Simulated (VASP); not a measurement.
Here is a VASP 6.6.1 calculation.

Contents of INCAR:

```
SYSTEM = MgB2
PREC     = Accurate       ! precision mode
ENCUT    = 600            ! plane-wave cutoff, eV
EDIFF    = 1E-6           ! SCF threshold, eV
ISMEAR   = 0              ! smearing method
SIGMA    = 0.1            ! smearing width, eV
LREAL    = .False.        ! projectors in reciprocal space
LASPH    = .True.         ! aspherical terms in the spheres
NELM     = 120            ! most SCF steps
ALGO     = Normal         ! electronic algorithm
ISIF     = 2              ! what is computed and relaxed
LWAVE    = .False.        ! write WAVECAR
LCHARG   = .False.        ! write CHGCAR
GGA      = PE             ! functional
NBANDS   = 11             ! bands
GGA_COMPAT= .False.
```

The input KPOINTS:

```
regular mesh
0
Gamma
  9 9 6
  0 0 0
```

POSCAR

```
MgB2
1.0
    3.0850000000      0.0000000000      0.0000000000
   -1.5425000000      2.6716883707      0.0000000000
    0.0000000000      0.0000000000      3.5230000000
Mg B
1 2
Direct
    0.0000000000      0.0000000000      0.0000000000
    0.3333333333      0.6666666667      0.5000000000
    0.6666666667      0.3333333333      0.5000000000
```

Potentials or basis: VASP PAW PBE potentials, release 64 (Mg, B).

Run with:

```console
$ cat potpaw_PBE.64/Mg/POTCAR potpaw_PBE.64/B/POTCAR > POTCAR
$ mpirun -np 1 vasp_std > vasp.out
```

**Question.** What does it give for the pressure?

**Answer.** -1.3 GPa.

**Question.** Estimate the band gap on the k mesh.

**Answer.** Zero (bands 4 and 5 overlap by 3.79 eV).

Stress tensor (GPa, compression positive):
```
-1.91  0.00  0.00
 0.00 -1.91  0.00
 0.00  0.00 -0.08
```

The PBE single point behind this (3 atoms in its input) took 22 s on one MPI rank of Intel Xeon 8481C. The host was shared with other jobs.
